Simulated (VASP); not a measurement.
La2MgTiO6, 10 atoms in the cell. The structure is trigonal, space group R-3 (No. 148). Conventional cell: a = 5.570 Å, b = 5.570 Å, c = 13.358 Å, α = 90.00°, β = 90.00°, γ = 120.00°. Within 3.1 Å of La (site symmetry 3) lie 9 O at 2.38 to 2.79 Å. Mg (site symmetry -3) has 6 O at 2.05 Å within 2.7 Å. O (site symmetry 1) has 1 Ti at 1.95 Å and 1 Mg at 2.05 Å and 1 La at 2.38 Å within 2.6 Å. Ti (site symmetry -3) has 6 O at 1.95 Å within 2.6 Å. 

- Program: VASP 6.6.1
- Task: single point
- Functional: PBEsol
- Potentials or basis: VASP PAW PBE potentials, release 64 (La, Mg, O, Ti_sv)
- Cutoff: 520 eV
- k mesh: 6 × 6 × 6
- Occupations: gaussian, width 0.02 eV
- Spin: no spin polarisation
- Dipole correction: no
- Further INCAR settings: ALGO = Normal; EDIFF = 1e-07; NBANDS = 47

Potentials or basis: VASP PAW PBE potentials, release 64 (La, Mg, O, Ti_sv).

Command:

```sh
$ cat potpaw_PBE.64/La/POTCAR potpaw_PBE.64/Mg/POTCAR potpaw_PBE.64/O/POTCAR potpaw_PBE.64/Ti_sv/POTCAR > POTCAR
$ mpirun -np 1 vasp_std > vasp.out
```

Hardware: 1 thread of Intel(R) Xeon(R) Platinum 8259CL CPU @ 2.50GHz (Skylake/Cascade Lake), on a shared host.

**Question.** How long does it take, and how much memory?

**Answer.** It took 7.6 min on 1 thread of Intel(R) Xeon(R) Platinum 8259CL CPU @ 2.50GHz (Skylake/Cascade Lake) (shared host), peak memory 0.4 GiB. Counts: scf iterations 18, k points 40.
